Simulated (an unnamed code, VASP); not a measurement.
**One calculation of SiGe3O8, two programs**

```xyz
12
Lattice="5.0726 0.0009 0.0042 0.0010 5.0738 -0.0028 0.0064 -0.0041 7.5902" Properties=species:S:1:pos:R:3 pbc="T T T"
Si    2.5363    2.5390    0.0006
Ge    2.5414   -0.0017    5.7498
Ge    5.0732    2.5353    1.8455
Ge    5.0773   -0.0019    3.7991
O     1.2711    4.3288    4.7729
O     3.7510    1.8785    0.8837
O     4.3300    3.8052    2.8215
O     1.8801    1.3204    6.7088
O     0.7457    1.2568    2.8058
O     3.2018    3.7481    6.7048
O     3.8169    0.7443    4.7834
O     1.3236    3.1999    0.8863
```

Change from the starting cell: cell x1, atoms moved at random (sigma 0.1 Å) and cell strained at random (1.5 %), then relaxed without symmetry.

Alike in both runs: functional PBE; k mesh 4 × 4 × 2; occupations gaussian, width 0.1 eV; no spin polarisation.

The unnamed code relaxed the structure, and its values are those at the end. VASP's run is a single point on that final structure, the one shown.

```csv
,VASP,unnamed code
version,VASP 6.6.1,unnamed code
potentials or method,"VASP PAW PBE potentials, release 64 (Si, Ge_d, O)","scalar-relativistic, plane waves, PAW"
plane-wave cutoff (eV),600,420
valence electrons in the cell,94,94
```

```tsv
	VASP	unnamed code	unnamed code less VASP
gap on the k mesh at the Fermi level (eV)	3.94	3.96	+0.018
least direct gap on the mesh (eV)	3.98	3.99	+0.016
pressure (GPa)	-0.4	0.0	+0.38
rms of the force components (eV/Å)	0.026	0.001	-0.0248
```

Run times:

- unnamed code: 207 s of wall time on 1 thread of an Intel Xeon at 2.7 GHz, started by `dft run input.yaml --threads 1 --pin off --max-ram 2560MiB --backend cpu --events-out ev --progress --plain --runs-dir out`.

Each time is that of a single run on a shared host, so it is rough. The unnamed code's time covers its whole relaxation, of 9 steps. The unnamed code was a development build. These times show the scale of the cost.
